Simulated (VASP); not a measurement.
# LiBe16 (a cell with a defect) in VASP: a series of runs

Runs on LiBe16 (a cell with a defect). Level: PBE. Tasks: single point.

Program: VASP 6.6.1. These are calculated values, not measurements. Logs are shortened: lines on timing, memory, paths and dates and some standing lists are left out, and cuts for length are marked.

**1. The cell of the first run**

The cell holds a defect, 17 atoms: a = 4.580 Å, b = 3.966 Å, c = 7.177 Å, α = 90.00°, β = 90.00°, γ = 90.00°.

**2. Single point, PBE**

File INCAR:

```
SYSTEM = LiBe16
  PREC = Accurate
  ENCUT = 520
  EDIFF = 1E-6
  ISMEAR = 0
  SIGMA = 0.1
  LREAL = Auto
  LASPH = .True.
  NELM = 60
  ALGO = Normal
  ISIF = 2
  LWAVE = .False.
  LCHARG = .False.
  GGA = PE
  NBANDS = 32
```

File KPOINTS:

```
regular mesh
0
Gamma
  4 4 3
  0 0 0
```

File POSCAR:

```
LiBe16
1.0
   -2.2900000000     -3.9663960000      0.0000000000
    3.4350000000     -1.9831980000      0.0000000000
    0.0000000000      0.0000000000      7.1768600000
Be Li
16 1
Direct
    0.7345519098      0.4968340243      0.0096802780
    0.5062086794      0.3051207790      0.2509654640
    0.7507854872      0.4882858124      0.4989080183
    0.5792250167      0.2750644216      0.7551342788
    0.5155411912     -0.0131961200      0.0029041949
    0.2618906043      0.8000094567      0.2374463205
    0.5057030779     -0.0216794619      0.4900945539
    0.1998500486      1.0939384603      0.7196676541
    0.2548543721      0.4278048071      0.0067855580
    0.0030282353      0.3083105266      0.2464499795
    0.2536667460      0.4432826341      0.4944511945
   -0.0227970167      0.4628660355      0.7690431470
    0.0110657175     -0.0573518215     -0.0192522914
    0.7579758919      0.8141952817      0.2428348888
    0.0117235361     -0.0486346732      0.4728006398
    0.7920317903      0.8689880058      0.7268740090
    0.3803042725      0.6869105630      0.7572280914
```

Potentials or basis: VASP PAW PBE potentials, release 64 (Be, Li_sv).

Command:

```
cat potpaw_PBE.64/Be/POTCAR potpaw_PBE.64/Li_sv/POTCAR > POTCAR
mpirun -np 1 vasp_std > vasp.out
```

OUTCAR:

```text
SYSTEM = LiBe16
   PREC = Accurate
   ENCUT = 520
   EDIFF = 1E-6
   ISMEAR = 0
   LREAL = Auto
   LASPH = .True.
   NELM = 60
   ISIF = 2
   GGA = PE

 ion  position               nearest neighbor table
   1  0.735  0.497  0.010-  12 2.06  14 2.10   4 2.15   2 2.16  13 2.18   5 2.19   9 2.21  10 2.23
                             5 2.26
   2  0.506  0.305  0.251-   7 2.15   9 2.15   1 2.16  11 2.17   5 2.18   3 2.22   6 2.26  14 2.26
                            10 2.28   6 2.30  10 2.30  14 2.33
   3  0.751  0.488  0.499-   4 2.17  15 2.20  12 2.20   2 2.22  16 2.23   7 2.25  14 2.25  10 2.26
                            11 2.28  11 2.31   7 2.31
   4  0.579  0.275  0.755-  17 1.87  16 1.89   8 1.90  12 1.97   5 2.13   1 2.15   3 2.17   7 2.26
[... 17 lines left out ...]
  13  0.011  0.943  0.981-  16 2.10   8 2.15   1 2.18   9 2.23   6 2.24  14 2.27   5 2.28   5 2.32
                             9 2.33
  14  0.758  0.814  0.243-  15 2.09   1 2.10   5 2.16   7 2.22   3 2.25  10 2.26   2 2.26  13 2.27
                             6 2.27  10 2.30   6 2.31   2 2.33
  15  0.012  0.951  0.473-   8 2.05  14 2.09  16 2.11   6 2.13  10 2.16   3 2.20  11 2.25   7 2.27
                            11 2.31   7 2.32
  16  0.792  0.869  0.727-  12 1.85   4 1.89  17 2.03   8 2.07  13 2.10  15 2.11   7 2.19   3 2.23

  17  0.380  0.687  0.757-   8 1.83   4 1.87  16 2.03  12 2.05   9 2.14  11 2.20   5 2.22   7 2.31

  LATTYP: Found a simple orthorhombic cell.
 ALAT       =     3.9663962620
 B/A-ratio  =     1.1547004875
 C/A-ratio  =     1.8094157835

  Lattice vectors:

 A1 = (  -3.4350000000,   1.9831980000,   0.0000000000)
 A2 = (  -2.2900000000,  -3.9663960000,   0.0000000000)
 A3 = (   0.0000000000,   0.0000000000,   7.1768600000)

Analysis of symmetry for initial positions (statically):
=====================================================================
 Subroutine PRICEL returns:
 Original cell was already a primitive cell.

 Routine SETGRP: Setting up the symmetry group for a
 simple orthorhombic supercell.

 Subroutine GETGRP returns: Found  1 space group operations
 (whereof  1 operations were pure point group operations)
 out of a pool of  8 trial point group operations.

The static configuration has the point symmetry C_1 .

Analysis of symmetry for dynamics (positions and initial velocities):
=====================================================================
 Subroutine PRICEL returns:
 Original cell was already a primitive cell.

 Routine SETGRP: Setting up the symmetry group for a
 simple orthorhombic supercell.

 Subroutine GETGRP returns: Found  1 space group operations
[... 142 lines left out ...]
   TEBEG  =    0.0;   TEEND  =   0.0 temperature during run
   PSTRESS=    0.0 pullay stress
   NELECT =      35.0000    total number of electrons
   NUPDOWN=      -1.0000    fix difference up-down
   EMIN   =  10.00;   EMAX   =-10.00  energy-range for DOS
   EFERMI =   0.00;   METHOD = LEGACY
   ISMEAR =     0;   SIGMA  =   0.10  broadening in eV -4-tet -1-fermi 0-gaus
   EFERMI_NEDOS =   21; number of points for ismear=-14 and -15
   IALGO  =     38    algorithm
   IMIX   =      4    mixing-type and parameters
     AMIX     =   0.40;   BMIX     =  1.00
     AMIX_MAG =   1.60;   BMIX_MAG =  1.00
  volume/ion in A,a.u.               =       7.67        51.75
  Fermi-wavevector in a.u.,A,eV,Ry     =   1.056085  1.995711 15.174786  1.115315
  Thomas-Fermi vector in A             =   2.191307
   LORBIT       =      0    0 simple, 1 ext, 2 COOP (PROOUT), +10 PAW based schemes
   GGA     = PE    functional components
   LHFCALC =     F    Hartree Fock is set to
   AEXX    =    0.0000 exact exchange contribution
   IVDW    =     0    specifies the selected vdW correction
   LEPSILON=     F    determine dielectric tensor
   LRPA    =     F    only Hartree local field effects (RPA)
 non-spin polarized calculation
 Gauss-broadening in eV      SIGMA  =   0.10
  energy-cutoff  :      520.00
  volume of cell :      130.38
 maximum number of plane-waves:      3529
 NGX is ok and might be reduce to    36

 number of electron      34.9999996 magnetization

 Free energy of the ion-electron system (eV)
  ---------------------------------------------------
  ext. energy  EPLUGINS =         0.00000000
  ---------------------------------------------------
  free energy    TOTEN  =       -57.46984624 eV

  energy without entropy =      -57.45785232  energy(sigma->0) =      -57.46384928

 E-fermi :   7.2237     XC(G=0): -10.6555

 val. band max:        7.1918384141   @ k =   0.2500   0.0000   0.0000
 cond. band min:       7.2447989851   @ k =   0.5000   0.0000   0.0000
 fundamental gap:      0.0529605710
 Fermi energy:         7.2237214027

 k-point     1 :       0.0000    0.0000    0.0000
  band No.  band energies     occupation
      1     -38.8905      2.00000
      2      -4.0587      2.00000
      3      -2.1106      2.00000
      4      -1.8834      2.00000
      5       1.0296      2.00000
      6       1.1067      2.00000
[... 757 lines left out ...]
     28      13.2516      0.00000
     29      13.4637      0.00000

 [... further k-points ...]

 [bands above 29 left out]

------------------------ aborting loop because EDIFF is reached ----------------------------------------

  FORCE on cell =-STRESS in cart. coord.  units (eV):
  Direction    XX          YY          ZZ          XY          YZ          ZX
  --------------------------------------------------------------------------------------
  -------------------------------------------------------------------------------------
  Total       16.2012950      7.1351113      5.7416706     -0.9980945      0.1582402      0.5053494
  in kB      199.0968033     87.6829820     70.5590671    -12.2655274      1.9446047      6.2102104
  external PRESSURE =     119.1129508 kB  Pullay stress =       0.0000000 kB

 VOLUME and BASIS-vectors are now :
 -----------------------------------------------------------------------------
  energy-cutoff  :      520.00
  volume of cell :      130.38
      direct lattice vectors                 reciprocal lattice vectors
    -2.290000000 -3.966396000  0.000000000    -0.109170306 -0.189088533  0.000000000
     3.435000000 -1.983198000  0.000000000     0.218340611 -0.126059022  0.000000000
     0.000000000  0.000000000  7.176860000     0.000000000  0.000000000  0.139336702

 POSITION                                       TOTAL-FORCE (eV/Angst)
 -----------------------------------------------------------------------------------
      0.02450     -3.89884      0.06947        -0.006759     -0.014107     -0.008998
     -0.11113     -2.61294      1.80114        -0.038246     -0.008991      0.000986
     -0.04204     -3.94628      3.58059        -0.004927      0.021778      0.001420
     -0.38158     -2.84294      5.41949         0.005050     -0.016037      0.020316
      2.20908     -4.00187      0.02084        -0.019153      0.035488     -0.010192
      2.14830     -2.62534      1.70412        -0.051108      0.017415      0.020579
[... 9 lines left out ...]
      1.17122     -4.86489      5.21667         0.056099     -0.019068      0.005901
      1.48864     -2.87072      5.43452         0.015149     -0.038157     -0.077531
 -----------------------------------------------------------------------------------
    total drift:                                0.000483      0.000167     -0.002845

  FREE ENERGIE OF THE ION-ELECTRON SYSTEM (eV)
  ---------------------------------------------------
  free  energy   TOTEN  =       -57.4698462429 eV

  energy  without entropy=      -57.4578523200  energy(sigma->0) =      -57.46384928
```

OSZICAR:

```text
N       E                     dE             d eps       ncg     rms          rms(c)
DAV:   1     0.680023023786E+02    0.68002E+02   -0.13579E+04  1664   0.968E+02
DAV:   2    -0.491639157403E+02   -0.11717E+03   -0.10969E+03  2000   0.201E+02
DAV:   3    -0.586259760141E+02   -0.94621E+01   -0.92188E+01  2816   0.424E+01
DAV:   4    -0.590982685559E+02   -0.47229E+00   -0.46647E+00  2416   0.760E+00
DAV:   5    -0.591035872157E+02   -0.53187E-02   -0.53176E-02  2280   0.977E-01    0.487E+00
DAV:   6    -0.576347576238E+02    0.14688E+01   -0.22141E+00  2056   0.799E+00    0.244E+00
DAV:   7    -0.575143329367E+02    0.12042E+00   -0.58501E-01  2080   0.344E+00    0.144E+00
DAV:   8    -0.574711760170E+02    0.43157E-01   -0.70971E-02  2504   0.144E+00    0.520E-01
DAV:   9    -0.574696900353E+02    0.14860E-02   -0.10250E-02  2264   0.569E-01    0.133E-01
DAV:  10    -0.574698242992E+02   -0.13426E-03   -0.96719E-04  2360   0.198E-01    0.302E-02
DAV:  11    -0.574698421030E+02   -0.17804E-04   -0.96476E-05  2432   0.647E-02    0.592E-03
DAV:  12    -0.574698449474E+02   -0.28444E-05   -0.10199E-05  2184   0.194E-02    0.204E-03
DAV:  13    -0.574698460662E+02   -0.11188E-05   -0.12089E-06  1616   0.770E-03    0.722E-04
DAV:  14    -0.574698462429E+02   -0.17675E-06   -0.37565E-07  1408   0.406E-03
   1 F= -.57469846E+02 E0= -.57463849E+02  d E =-.119939E-01
```

It took 89 s on 1 thread of Intel Xeon 6975P-C (Granite Rapids), shared host; peak memory 0.25 GiB.

Results:

```
Free energy            : -57.4698 eV
Largest force          : 0.088 eV/Å
Band gap on the k mesh : zero (an odd number of electrons rules out a gap without spin polarisation)
```

Forces on the atoms (eV/Å):
```
Be  -0.007 -0.014 -0.009
Be  -0.038 -0.009  0.001
Be  -0.005  0.022  0.001
Be   0.005 -0.016  0.020
Be  -0.019  0.035 -0.010
Be  -0.051  0.017  0.021
Be   0.004 -0.010  0.020
Be   0.079 -0.004  0.026
Be   0.008 -0.031 -0.026
Be  -0.034 -0.004 -0.049
Be  -0.011  0.027 -0.057
Be   0.012  0.030 -0.010
Be   0.018  0.007  0.040
Be  -0.022 -0.015  0.050
Be  -0.010  0.020  0.052
Be   0.056 -0.019  0.006
Li   0.015 -0.038 -0.078
```

Caveat: the k points lie up to 0.40 Å⁻¹ apart, too coarse for converged energies and pressures of a metal; the cutoff is under 1.25 times the usual one of these potentials, so pressure, stress and relaxed cells hold a basis-set (Pulay) error.

**3. Single point, PBE**

File INCAR:

```
SYSTEM = LiBe16
PREC = Accurate
ENCUT = 520
EDIFF = 1E-7
ISMEAR = 0
SIGMA = 0.1
LREAL = Auto
LASPH = .TRUE.
NELM = 100
ALGO = Normal
ISIF = 2
LWAVE = .FALSE.
LCHARG = .FALSE.
GGA = PE
NBANDS = 32
```

File KPOINTS:

```
regular mesh
0
G
  4 4 3
  0 0 0
```

File POSCAR:

```
LiBe16
1.0
   -2.2900000000     -3.9663960000      0.0000000000
    3.4350000000     -1.9831980000      0.0000000000
    0.0000000000      0.0000000000      7.1768600000
Be Li
16 1
Direct
    0.7368798664      0.4977030259      0.0132321099
    0.5033453637      0.3213743473      0.2575835393
    0.7538990590      0.4867833610      0.4994492020
    0.5746960636      0.2597999958      0.7505252994
    0.5232600086      0.0024685356      0.0059461937
    0.2574144536      0.8250599996      0.2311751936
    0.5035744775     -0.0283087181      0.4875235131
    0.2017955348      1.0584389446      0.7030042386
    0.2467103510      0.4246031161      0.0229441566
    0.0003694333      0.3330366819      0.2554976689
    0.2525499261      0.4588341574      0.5102394362
   -0.0158910143      0.4287716382      0.7771869592
    0.0089154491     -0.0534738345     -0.0298669613
    0.7564773105      0.8266317441      0.2398213146
    0.0014253961     -0.0328503182      0.4628525567
    0.7967433586      0.8473104196      0.7184024768
    0.3921436512      0.6759027543      0.7872447003
```

Potentials or basis: VASP PAW PBE potentials, release 64 (Be, Li_sv).

Command:

```
cat potpaw_PBE.64/Be/POTCAR potpaw_PBE.64/Li_sv/POTCAR > POTCAR
mpirun -np 1 vasp_std > vasp.out
```

Run time: 94 s. Hardware: 1 thread of Intel Xeon 6975P-C (Granite Rapids), shared host; peak memory 0.26 GiB.

It converged, with:

```
Free energy            : -57.3190 eV
Largest force          : 0.295 eV/Å
Band gap on the k mesh : zero (an odd number of electrons rules out a gap without spin polarisation)
```

Forces on the atoms (eV/Å):
```
Be   0.020  0.043 -0.036
Be  -0.086  0.040  0.026
Be  -0.005  0.037  0.041
Be  -0.048 -0.036  0.074
Be  -0.066  0.129  0.046
Be  -0.096  0.058  0.114
Be  -0.019  0.002  0.066
Be   0.157 -0.084  0.052
Be   0.104 -0.161 -0.080
Be  -0.080  0.046 -0.099
Be  -0.009  0.051 -0.105
Be   0.090  0.002  0.011
Be   0.056 -0.061  0.079
Be  -0.060  0.027  0.046
Be  -0.013  0.003  0.039
Be   0.007 -0.095  0.020
Li   0.047 -0.003 -0.292
```

Levels at points of the mesh, in eV from the Fermi level:
```tsv
k point	band 14	band 15	band 16	band 17	band 18	band 19	band 20	band 21
(0.00, 0.00, 0.00)	-3.29	-3.13	-0.99	-0.44	0.38	0.44	0.74	1.62
(0.50, 0.00, 0.00)	-2.20	-1.99	-1.50	-0.98	-0.26	-0.15	0.37	0.69
(0.00, 0.50, 0.00)	-3.57	-3.04	-2.57	-2.13	-0.25	0.45	1.15	1.43
(0.50, 0.50, 0.00)	-1.27	-1.04	-0.91	-0.07	0.34	0.75	1.01	1.80
```

Caveat: the k points lie up to 0.40 Å⁻¹ apart, too coarse for converged energies and pressures of a metal; the cutoff is under 1.25 times the usual one of these potentials, so pressure, stress and relaxed cells hold a basis-set (Pulay) error.

The gap in the log of VASP goes by the Fermi energy; the results here count the filled bands.